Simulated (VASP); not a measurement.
# TlBr (Pm-3m) in VASP: a series of runs

Runs on TlBr. Level: PBEsol. Tasks: elastic constants.

Everything below comes from runs of VASP 6.6.1. Logs are shortened: lines on timing, memory, paths and dates and some standing lists are left out, and cuts for length are marked.

## 1. The cell of the first run

Symmetry: Pm-3m, No. 221, cubic system. The conventional cell has a = 3.870 Å, b = 3.870 Å, c = 3.870 Å, α = 90.00°, β = 90.00°, γ = 90.00°. Within 4.4 Å of Tl (site symmetry m-3m) lie 8 Br at 3.35 Å and 6 Tl at 3.87 Å. Br (site symmetry m-3m) has 8 Tl at 3.35 Å and 6 Br at 3.87 Å within 4.4 Å.

## 2. Elastic constants, PBEsol

Contents of INCAR:

```
SYSTEM = TlBr
PREC = Accurate
ENCUT = 500
EDIFF = 1E-8
ISMEAR = 0
SIGMA = 0.01
LREAL = .False.
LASPH = .True.
NELM = 120
ALGO = Normal
ISIF = 3
LWAVE = .False.
LCHARG = .False.
GGA = PS
NBANDS = 17
IBRION = 6
NFREE = 2
POTIM = 0.015
NSW = 1
GGA_COMPAT = .False.
```

Contents of KPOINTS:

```
Automatic mesh
0
Gamma
  6 6 6
  0 0 0
```

Contents of POSCAR:

```
TlBr
1.0
    3.8702327294      0.0000000000      0.0000000000
    0.0000000000      3.8702327294      0.0000000000
    0.0000000000      0.0000000000      3.8702327294
Tl Br
1 1
Direct
    0.0000000000      0.0000000000      0.0000000000
    0.5000000000      0.5000000000      0.5000000000
```

Potentials or basis: VASP PAW PBE potentials, release 64 (Tl_d, Br).

Run with:

```
cat potpaw_PBE.64/Tl_d/POTCAR potpaw_PBE.64/Br/POTCAR > POTCAR
mpirun -np 1 vasp_std > vasp.out
```

OUTCAR:

```text
SYSTEM = TlBr
   PREC = Accurate
   ENCUT = 500
   EDIFF = 1E-8
   ISMEAR = 0
   LREAL = .False.
   LASPH = .True.
   NELM = 120
   ISIF = 3
   GGA = PS
   IBRION = 6
   NFREE = 2
   POTIM = 0.015
   NSW = 1

 ion  position               nearest neighbor table
   1  0.000  0.000  0.000-   2 3.35   2 3.35   2 3.35   2 3.35   2 3.35   2 3.35   2 3.35   2 3.35

   2  0.500  0.500  0.500-   1 3.35   1 3.35   1 3.35   1 3.35   1 3.35   1 3.35   1 3.35   1 3.35

  LATTYP: Found a simple cubic cell.
 ALAT       =     3.8702327294

  Lattice vectors:

 A1 = (   3.8702327294,   0.0000000000,   0.0000000000)
 A2 = (   0.0000000000,   3.8702327294,   0.0000000000)
 A3 = (   0.0000000000,   0.0000000000,   3.8702327294)

Analysis of symmetry for initial positions (statically):
=====================================================================
 Subroutine PRICEL returns:
 Original cell was already a primitive cell.

 Routine SETGRP: Setting up the symmetry group for a
 simple cubic supercell.

 Subroutine GETGRP returns: Found 48 space group operations
 (whereof 48 operations were pure point group operations)
 out of a pool of 48 trial point group operations.

The static configuration has the point symmetry O_h .

Analysis of symmetry for dynamics (positions and initial velocities):
=====================================================================
 Subroutine PRICEL returns:
 Original cell was already a primitive cell.

 Routine SETGRP: Setting up the symmetry group for a
 simple cubic supercell.

 Subroutine GETGRP returns: Found 48 space group operations
 (whereof 48 operations were pure point group operations)
 out of a pool of 48 trial point group operations.

The dynamic configuration has the point symmetry O_h .

 Subroutine INISYM returns: Found 48 space group operations
 (whereof 48 operations are pure point group operations),
 and found     1 'primitive' translations

----------------------------------------------------------------------------------------

                                     Primitive cell

  volume of cell :      57.9711

  direct lattice vectors                    reciprocal lattice vectors
     3.870232729  0.000000000  0.000000000     0.258382395  0.000000000  0.000000000
     0.000000000  3.870232729  0.000000000     0.000000000  0.258382395  0.000000000
     0.000000000  0.000000000  3.870232729     0.000000000  0.000000000  0.258382395

  length of vectors
     3.870232729  3.870232729  3.870232729     0.258382395  0.258382395  0.258382395

  position of ions in fractional coordinates (direct lattice)
     0.000000000  0.000000000  0.000000000
     0.500000000  0.500000000  0.500000000

  ion indices of the primitive-cell ions
   primitive index   ion index
                 1           1
                 2           2

----------------------------------------------------------------------------------------

 KPOINTS: Automatic mesh

Automatic generation of k-mesh.
 Grid dimensions read from file:
 generate k-points for:    6    6    6
[... 99 lines left out ...]

 number of electron      19.9999999 magnetization

 Free energy of the ion-electron system (eV)
  ---------------------------------------------------
  ext. energy  EPLUGINS =         0.00000000
  ---------------------------------------------------
  free energy    TOTEN  =        -6.02417796 eV

  energy without entropy =       -6.02417796  energy(sigma->0) =       -6.02417796

------------------------ aborting loop because EDIFF is reached ----------------------------------------

  FORCE on cell =-STRESS in cart. coord.  units (eV):
  Direction    XX          YY          ZZ          XY          YZ          ZX
  --------------------------------------------------------------------------------------
  -------------------------------------------------------------------------------------
  Total        0.3616399      0.3616399      0.3616399      0.0000000      0.0000000     -0.0000000
  in kB        9.9948359      9.9948359      9.9948359      0.0000000      0.0000000     -0.0000000
  external PRESSURE =       9.9948359 kB  Pullay stress =       0.0000000 kB
[... 89 lines left out ...]
  FREE ENERGIE OF THE ION-ELECTRON SYSTEM (eV)
  ---------------------------------------------------
  free  energy   TOTEN  =        -6.0167125338 eV

  energy  without entropy=       -6.0167125338  energy(sigma->0) =       -6.01671253

[... ionic steps 4 to 14 ...]

--------------------------------------- Ionic step       15  -------------------------------------------

 number of electron      20.0000002 magnetization

------------------------ aborting loop because EDIFF is reached ----------------------------------------
[... 67 lines left out ...]
--------------------------------------- Ionic step       17  -------------------------------------------

 number of electron      19.9999997 magnetization

 Free energy of the ion-electron system (eV)
  ---------------------------------------------------
  ext. energy  EPLUGINS =         0.00000000
  ---------------------------------------------------
  free energy    TOTEN  =        -6.02411896 eV

  energy without entropy =       -6.02411896  energy(sigma->0) =       -6.02411896

 E-fermi :   3.2655     XC(G=0):  -9.5855

 val. band max:        3.2124098839   @ k =   0.0000   0.5000   0.0000
 cond. band min:       4.7002243656   @ k =   0.5000   0.0000   0.0000
 fundamental gap:      1.4878144817
 Fermi energy:         3.2655064968

 k-point     1 :       0.0000    0.0000    0.0000
  band No.  band energies     occupation
      1     -11.0915      2.00000
      2      -7.0639      2.00000
      3      -7.0639      2.00000
      4      -6.8349      2.00000
      5      -6.8349      2.00000
      6      -6.8349      2.00000
[... 457 lines left out ...]
      4      -6.8699      2.00000
      5      -6.8572      2.00000
      6      -6.8497      2.00000
[... 9 lines left out ...]
     16      14.6278      0.00000
     17      15.1841      0.00000

 [... further k-points ...]

------------------------ aborting loop because EDIFF is reached ----------------------------------------

  FORCE on cell =-STRESS in cart. coord.  units (eV):
  Direction    XX          YY          ZZ          XY          YZ          ZX
  --------------------------------------------------------------------------------------
  -------------------------------------------------------------------------------------
  Total        0.3620703      0.3620612      0.3620612      0.0000000      0.0000000     -0.0000000
  in kB       10.0067310     10.0064790     10.0064790      0.0000000      0.0000000     -0.0000000
  external PRESSURE =      10.0065630 kB  Pullay stress =       0.0000000 kB
[... 17 lines left out ...]
  FREE ENERGIE OF THE ION-ELECTRON SYSTEM (eV)
  ---------------------------------------------------
  free  energy   TOTEN  =        -6.0241189571 eV

  energy  without entropy=       -6.0241189571  energy(sigma->0) =       -6.02411896

 INTERNAL STRAIN TENSORS FROM STRAINED CELLS
 ============================================

 INTERNAL STRAIN TENSOR FOR ION    1 for displacements in x,y,z  (eV/Angst):
          X           Y           Z          XY          YZ          ZX
  --------------------------------------------------------------------------------
  x     0.00000     0.00000     0.00000     0.00000     0.00000     0.00000
  y     0.00000     0.00000     0.00000     0.00000     0.00000     0.00000
  z     0.00000     0.00000     0.00000     0.00000     0.00000     0.00000

 INTERNAL STRAIN TENSORS FROM DISPLACED ATOMS
 ============================================

 INTERNAL STRAIN TENSOR FOR ION    1 for displacements in x,y,z  (eV/Angst):
          X           Y           Z          XY          YZ          ZX
  --------------------------------------------------------------------------------
  x     0.00000     0.00000     0.00000     0.00000     0.00000     0.00000
  y     0.00000     0.00000     0.00000     0.00000     0.00000     0.00000
  z     0.00000     0.00000     0.00000     0.00000     0.00000     0.00000

 INTERNAL STRAIN TENSOR FOR ION    2 for displacements in x,y,z  (eV/Angst):
          X           Y           Z          XY          YZ          ZX
  --------------------------------------------------------------------------------
  x     0.00000     0.00000     0.00000     0.00000     0.00000     0.00000
  y     0.00000     0.00000     0.00000     0.00000     0.00000     0.00000
  z     0.00000     0.00000     0.00000     0.00000     0.00000     0.00000

 Eigenvectors and eigenvalues of the dynamical matrix
 ----------------------------------------------------

   1 f  =    1.470300 THz     9.238165 2PiTHz   49.043916 cm-1     6.080668 meV
             X         Y         Z           dx          dy          dz
      0.000000  0.000000  0.000000     0.524973   -0.000000    0.000000
      1.935116  1.935116  1.935116    -0.851119    0.000000    0.000000
[... 21 lines left out ...]
   6 f/i=    0.008981 THz     0.056427 2PiTHz    0.299563 cm-1     0.037141 meV
             X         Y         Z           dx          dy          dz
      0.000000  0.000000  0.000000     0.169163   -0.834139   -0.000000
      1.935116  1.935116  1.935116     0.104340   -0.514499    0.000000

--------------------------------------------------------------------------------------------------------

 ELASTIC MODULI CONTR FROM IONIC RELAXATION (kBar)
 Direction    XX          YY          ZZ          XY          YZ          ZX
 --------------------------------------------------------------------------------
 XX           0.0000      0.0000      0.0000      0.0000      0.0000      0.0000
 YY           0.0000      0.0000      0.0000      0.0000      0.0000      0.0000
 ZZ           0.0000      0.0000      0.0000      0.0000      0.0000      0.0000
 XY           0.0000      0.0000      0.0000      0.0000      0.0000      0.0000
 YZ           0.0000      0.0000      0.0000      0.0000      0.0000      0.0000
 ZX           0.0000      0.0000      0.0000      0.0000      0.0000      0.0000
 --------------------------------------------------------------------------------

 TOTAL ELASTIC MODULI (kBar)
 Direction    XX          YY          ZZ          XY          YZ          ZX
 --------------------------------------------------------------------------------
 XX         479.6746    227.6421    227.6421     -0.0000      0.0000      0.0000
 YY         227.6421    479.6746    227.6421      0.0000     -0.0000      0.0000
 ZZ         227.6421    227.6421    479.6746      0.0000      0.0000     -0.0000
 XY          -0.0000      0.0000      0.0000    131.6755      0.0000      0.0000
 YZ           0.0000     -0.0000      0.0000      0.0000    131.6755      0.0000
 ZX           0.0000      0.0000     -0.0000      0.0000      0.0000    131.6755
 --------------------------------------------------------------------------------
```

Run time: 8.2 min. Hardware: 1 thread of Intel Xeon Platinum 8375C at 2.90GHz (Ice Lake), shared host; peak memory 0.26 GiB.

Results:

```yaml
Elastic_constants_C11_C12_C44: 49, 24, 13 GPa
Voigt_bulk_modulus: 32 GPa
Highest_phonon_frequency_at_Γ_LO-TO_splitting_left_out: 49 cm⁻¹
```

Phonon frequencies in cm⁻¹ (negative: imaginary):
| q point | frequencies |
| --- | --- |
| (0.000, 0.000, 0.000) | 0 0 0 49 49 49 |

Elastic tensor in Voigt notation (GPa, in the Cartesian axes of the cell as first typed):
```
49 24 24  0  0  0
24 49 24  0  0  0
24 24 49  0  0  0
 0  0  0 13  0  0
 0  0  0  0 13  0
 0  0  0  0  0 13
```

Clamped-ion elastic tensor (GPa):
```
49 24 24  0  0  0
24 49 24  0  0  0
24 24 49  0  0  0
 0  0  0 13  0  0
 0  0  0  0 13  0
 0  0  0  0  0 13
```

Pressure term: the cell is under a pressure of 1.0 GPa, the mean of the first three numbers on OUTCAR's first "in kB" line. VASP's IBRION = 6 tables leave the pressure out of the nine constants of the upper-left block (C11, C12, …, C33). This is a convention, and it matters only for a stressed cell: the moduli and the test of stability need the slopes of stress against strain, which include it. So 1.0 GPa was added to those nine, and the others, such as C44, are unchanged. That makes C11 49 GPa in place of 48, and the Voigt bulk modulus 32 GPa in place of 31. The table in the OUTCAR excerpt is as VASP printed it.

Caveat: the PAW data sets were made with another functional, which shifts forces and pressure a little; spin-orbit coupling is left out, which moves the levels of the heavy elements.

## 3. Elastic constants, PBEsol

This run uses another cell than the first one, of 29.99 Å³/atom.

Contents of INCAR:

```
SYSTEM = TlBr
ALGO = Normal
EDIFF = 1E-8
ENCUT = 500
GGA = PS
GGA_COMPAT = .False.
IBRION = 6
ISIF = 3
ISMEAR = 0
LASPH = .True.
LCHARG = .False.
LREAL = .False.
LWAVE = .False.
NELM = 120
NFREE = 2
NSW = 1
POTIM = 0.015
PREC = Accurate
SIGMA = 0.01
```

Contents of KPOINTS:

```
k-points
0
Gamma
  6 6 6
  0 0 0
```

Contents of POSCAR:

```
TlBr
1.0
    3.9145171579      0.0000000000      0.0000000000
    0.0000000000      3.9145171579      0.0000000000
    0.0000000000      0.0000000000      3.9145171579
Tl Br
1 1
Direct
    0.0000000000      0.0000000000      0.0000000000
    0.5000000000      0.5000000000      0.5000000000
```

Potentials or basis: VASP PAW PBE potentials, release 64 (Tl_d, Br).

Run with:

```
cat potpaw_PBE.64/Tl_d/POTCAR potpaw_PBE.64/Br/POTCAR > POTCAR
mpirun -np 1 vasp_std > vasp.out
```

OUTCAR:

```text
SYSTEM = TlBr
   EDIFF = 1E-8
   ENCUT = 500
   GGA = PS
   IBRION = 6
   ISIF = 3
   ISMEAR = 0
   LASPH = .True.
   LREAL = .False.
   NELM = 120
   NFREE = 2
   NSW = 1
   POTIM = 0.015
   PREC = Accurate

 ion  position               nearest neighbor table
   1  0.000  0.000  0.000-   2 3.39   2 3.39   2 3.39   2 3.39   2 3.39   2 3.39   2 3.39   2 3.39

   2  0.500  0.500  0.500-   1 3.39   1 3.39   1 3.39   1 3.39   1 3.39   1 3.39   1 3.39   1 3.39

  LATTYP: Found a simple cubic cell.
 ALAT       =     3.9145171579

  Lattice vectors:

 A1 = (   3.9145171579,   0.0000000000,   0.0000000000)
 A2 = (   0.0000000000,   3.9145171579,   0.0000000000)
 A3 = (   0.0000000000,   0.0000000000,   3.9145171579)

Analysis of symmetry for initial positions (statically):
=====================================================================
 Subroutine PRICEL returns:
 Original cell was already a primitive cell.

 Routine SETGRP: Setting up the symmetry group for a
 simple cubic supercell.

 Subroutine GETGRP returns: Found 48 space group operations
 (whereof 48 operations were pure point group operations)
 out of a pool of 48 trial point group operations.

The static configuration has the point symmetry O_h .

Analysis of symmetry for dynamics (positions and initial velocities):
=====================================================================
[... 771 lines left out ...]
  in kB       -0.1002210     -0.1031084     -0.1031084      0.0000000     -0.0000000      0.0000000
  external PRESSURE =      -0.1021460 kB  Pullay stress =       0.0000000 kB
[... 17 lines left out ...]
  FREE ENERGIE OF THE ION-ELECTRON SYSTEM (eV)
  ---------------------------------------------------
  free  energy   TOTEN  =        -6.0306578586 eV

  energy  without entropy=       -6.0306578586  energy(sigma->0) =       -6.03065786

 INTERNAL STRAIN TENSORS FROM STRAINED CELLS
 ============================================

 INTERNAL STRAIN TENSOR FOR ION    1 for displacements in x,y,z  (eV/Angst):
          X           Y           Z          XY          YZ          ZX
  --------------------------------------------------------------------------------
  x     0.00000     0.00000     0.00000     0.00000     0.00000     0.00000
  y     0.00000     0.00000     0.00000     0.00000     0.00000     0.00000
  z     0.00000     0.00000     0.00000     0.00000     0.00000     0.00000

 INTERNAL STRAIN TENSORS FROM DISPLACED ATOMS
 ============================================

 INTERNAL STRAIN TENSOR FOR ION    1 for displacements in x,y,z  (eV/Angst):
          X           Y           Z          XY          YZ          ZX
  --------------------------------------------------------------------------------
  x     0.00000     0.00000     0.00000     0.00000     0.00000     0.00000
  y     0.00000     0.00000     0.00000     0.00000     0.00000     0.00000
  z     0.00000     0.00000     0.00000     0.00000     0.00000     0.00000

 INTERNAL STRAIN TENSOR FOR ION    2 for displacements in x,y,z  (eV/Angst):
          X           Y           Z          XY          YZ          ZX
  --------------------------------------------------------------------------------
  x     0.00000     0.00000     0.00000     0.00000     0.00000     0.00000
  y     0.00000     0.00000     0.00000     0.00000     0.00000     0.00000
  z     0.00000     0.00000     0.00000     0.00000     0.00000     0.00000

 Eigenvectors and eigenvalues of the dynamical matrix
 ----------------------------------------------------

   1 f  =    1.168100 THz     7.339391 2PiTHz   38.963635 cm-1     4.830873 meV
             X         Y         Z           dx          dy          dz
      0.000000  0.000000  0.000000     0.526508   -0.000000    0.000000
      1.957259  1.957259  1.957259    -0.850170    0.000000    0.000000
[... 21 lines left out ...]
   6 f/i=    0.005026 THz     0.031578 2PiTHz    0.167644 cm-1     0.020785 meV
             X         Y         Z           dx          dy          dz
      0.000000  0.000000  0.000000    -0.000000   -0.000000    0.850170
      1.957259  1.957259  1.957259    -0.000000    0.000000    0.526508

--------------------------------------------------------------------------------------------------------

 ELASTIC MODULI CONTR FROM IONIC RELAXATION (kBar)
 Direction    XX          YY          ZZ          XY          YZ          ZX
 --------------------------------------------------------------------------------
 XX           0.0000      0.0000      0.0000      0.0000      0.0000      0.0000
 YY           0.0000      0.0000      0.0000      0.0000      0.0000      0.0000
 ZZ           0.0000      0.0000      0.0000      0.0000      0.0000      0.0000
 XY           0.0000      0.0000      0.0000      0.0000      0.0000      0.0000
 YZ           0.0000      0.0000      0.0000      0.0000      0.0000      0.0000
 ZX           0.0000      0.0000      0.0000      0.0000      0.0000      0.0000
 --------------------------------------------------------------------------------

 TOTAL ELASTIC MODULI (kBar)
 Direction    XX          YY          ZZ          XY          YZ          ZX
 --------------------------------------------------------------------------------
 XX         434.1160    186.4440    186.4440      0.0000     -0.0000      0.0000
 YY         186.4440    434.1160    186.4440      0.0000     -0.0000      0.0000
 ZZ         186.4440    186.4440    434.1160      0.0000      0.0000      0.0000
 XY           0.0000      0.0000      0.0000    102.3844      0.0000      0.0000
 YZ          -0.0000     -0.0000      0.0000      0.0000    102.3844      0.0000
 ZX           0.0000      0.0000      0.0000      0.0000      0.0000    102.3844
 --------------------------------------------------------------------------------
```

stdout:

```text
POSCAR found type information on POSCAR TlBr
 POSCAR found :  2 types and       2 ions
 scaLAPACK will be used
 -----------------------------------------------------------------------------
|                                                                             |
|                                                                             |
|     You enforced a specific xc type in the INCAR file but a different       |
|     I HOPE YOU KNOW WHAT YOU ARE DOING!                                     |
|                                                                             |
[... 33 lines left out ...]
 Finite differences progress:
 bond charge predicted
 Finite differences progress:
 bond charge predicted
 Finite differences progress:
 bond charge predicted
 Finite differences progress:
 bond charge predicted
 Finite differences progress:
 bond charge predicted
 Finite differences progress:
```

Wall time 9.3 min (1 thread of Intel Xeon Platinum 8375C at 2.90GHz (Ice Lake), shared host); peak memory 0.26 GiB.

What came out:

```yaml
Elastic_constants_C11_C12_C44: 43, 19, 10 GPa
Voigt_bulk_modulus: 27 GPa
Highest_phonon_frequency_at_Γ_LO-TO_splitting_left_out: 39 cm⁻¹
```

Phonon frequencies in cm⁻¹ (negative: imaginary):
```tsv
q point	frequencies
(0.000, 0.000, 0.000)	0 0 0 39 39 39
```

Elastic tensor in Voigt notation (GPa, in the Cartesian axes of the cell as first typed):
```
43 19 19  0  0  0
19 43 19  0  0  0
19 19 43  0  0  0
 0  0  0 10  0  0
 0  0  0  0 10  0
 0  0  0  0  0 10
```

Clamped-ion elastic tensor (GPa):
```
43 19 19  0  0  0
19 43 19  0  0  0
19 19 43  0  0  0
 0  0  0 10  0  0
 0  0  0  0 10  0
 0  0  0  0  0 10
```

Caveat: the PAW data sets were made with another functional, which shifts forces and pressure a little; spin-orbit coupling is left out, which moves the levels of the heavy elements.
